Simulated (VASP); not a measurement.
Input of a VASP 6.6.1 run:

File INCAR:

```
SYSTEM = Sr3V2O8
ALGO = Fast
EDIFF = 1E-6
ENCUT = 520
GGA = PE
ISIF = 2
ISMEAR = 0
LASPH = .TRUE.
LCHARG = .FALSE.
LREAL = .FALSE.
LWAVE = .FALSE.
NBANDS = 64
NELM = 100
PREC = Accurate
SIGMA = 0.02
```

Contents of KPOINTS:

```
k-points
0
G
  6 6 6
  0 0 0
```

File POSCAR:

```
Sr3V2O8
1.0
    2.8446223649      1.6423434881      6.7266784611
   -2.8446223649      1.6423434881      6.7266784611
    0.0000000000     -3.2846869762      6.7266784611
Sr V O
3 2 8
Direct
    0.0000000000      0.0000000000      0.0000000000
    0.7982281008      0.7982281008      0.7982281008
    0.2017718992      0.2017718992      0.2017718992
    0.5940523644      0.5940523644      0.5940523644
    0.4059476356      0.4059476356      0.4059476356
    0.6783234703      0.6783234703      0.6783234703
    0.3216765297      0.3216765297      0.3216765297
    0.7309189163      0.2349046191      0.7309189163
    0.7309189163      0.7309189163      0.2349046191
    0.2349046191      0.7309189163      0.7309189163
    0.2690810837      0.7650953809      0.2690810837
    0.7650953809      0.2690810837      0.2690810837
    0.2690810837      0.2690810837      0.7650953809
```

Potentials or basis: VASP PAW PBE potentials, release 64 (Sr_sv, V_sv, O).

Run with:

```bash
$ cat potpaw_PBE.64/Sr_sv/POTCAR potpaw_PBE.64/V_sv/POTCAR potpaw_PBE.64/O/POTCAR > POTCAR
$ mpirun -np 1 vasp_std > vasp.out
```

**Question.** Predict the largest force.

**Answer.** 0.125 eV/Å.

**Question.** Estimate the band gap on the k mesh.

**Answer.** 3.58 eV (least direct gap 3.75 eV).

**Question.** Estimate the pressure.

**Answer.** 0.7 GPa.

Stress tensor (GPa, compression positive):
```
0.62 0.00 0.00
0.00 0.62 0.00
0.00 0.00 0.94
```

A k mesh can miss the band edges. Expect the measured gap to be larger: semilocal functionals such as PBE lack the derivative discontinuity.

The PBE single point behind this (13 atoms in its input) took 22 min of wall time on one MPI rank of Intel Xeon Platinum 8488C (Sapphire Rapids). The host was shared with other jobs, which can slow a run.
